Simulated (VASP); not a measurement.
Crystal: Mg4S.

```xyz
5
Lattice="4.3387 0.0000 0.0000 0.0000 4.3387 0.0000 0.0000 0.0000 4.3387" Properties=species:S:1:pos:R:3 pbc="T T T"
Mg    0.0000    2.1694    2.1694
Mg    2.1694    2.1694    0.0000
Mg    2.1694    0.0000    2.1694
Mg    0.0000    0.0000    0.0000
S     2.1694    2.1694    2.1694
```

The cell was generated, and may not be a known phase.

```yaml
Program: VASP 6.6.1
Task: relaxation of cell and atoms
Functional: PBE
Potentials_or_basis: VASP PAW PBE potentials, release 64 (Mg, S)
Cutoff: 600 eV
k_mesh: 4 × 4 × 4
Occupations: gaussian, width 0.2 eV
Spin: no spin polarisation
```

At the start: pressure 33.1 GPa; volume 16.33 Å³/atom.

Question: How do energy, volume and symmetry change on relaxing?

Answer: Over 3 steps the energy falls by 576.0 meV/atom and the volume is 23.82 Å³/atom (+45.8 %); space group Pm-3m (No. 221, to 0.1 Å) before and after.

The path:
| step | energy change (eV) | largest force (eV/Å) | pressure (GPa) | volume (Å³) |
| --- | --- | --- | --- | --- |
| 1 | 0.0000 | 0.0000 | 33.14 | 81.67 |
| 2 | -2.8243 | 0.0000 | -2.16 | 128.48 |
| 3 | -2.8798 | 0.0000 | 0.45 | 119.09 |

Final structure:
```
CELL_PARAMETERS angstrom
4.91987 0.00000 0.00000
0.00000 4.91987 0.00000
0.00000 0.00000 4.91987
ATOMIC_POSITIONS crystal
Mg 0.00000 0.50000 0.50000
Mg 0.50000 0.50000 0.00000
Mg 0.50000 0.00000 0.50000
Mg 0.00000 0.00000 0.00000
S 0.50000 0.50000 0.50000
```

Caveat: the k points lie up to 0.32 Å⁻¹ apart in the final cell, too coarse for converged energies and pressures of a metal; the volume moved by over 15 % at a fixed basis, so the end points are rough.

Time and hardware: the PBE cell relaxation behind this (5 atoms in its input) took 37 s of wall time on one MPI rank of Intel Xeon (Emerald Rapids). The command was `mpirun -np 1 vasp_std > vasp.out`. The host was shared with other jobs.
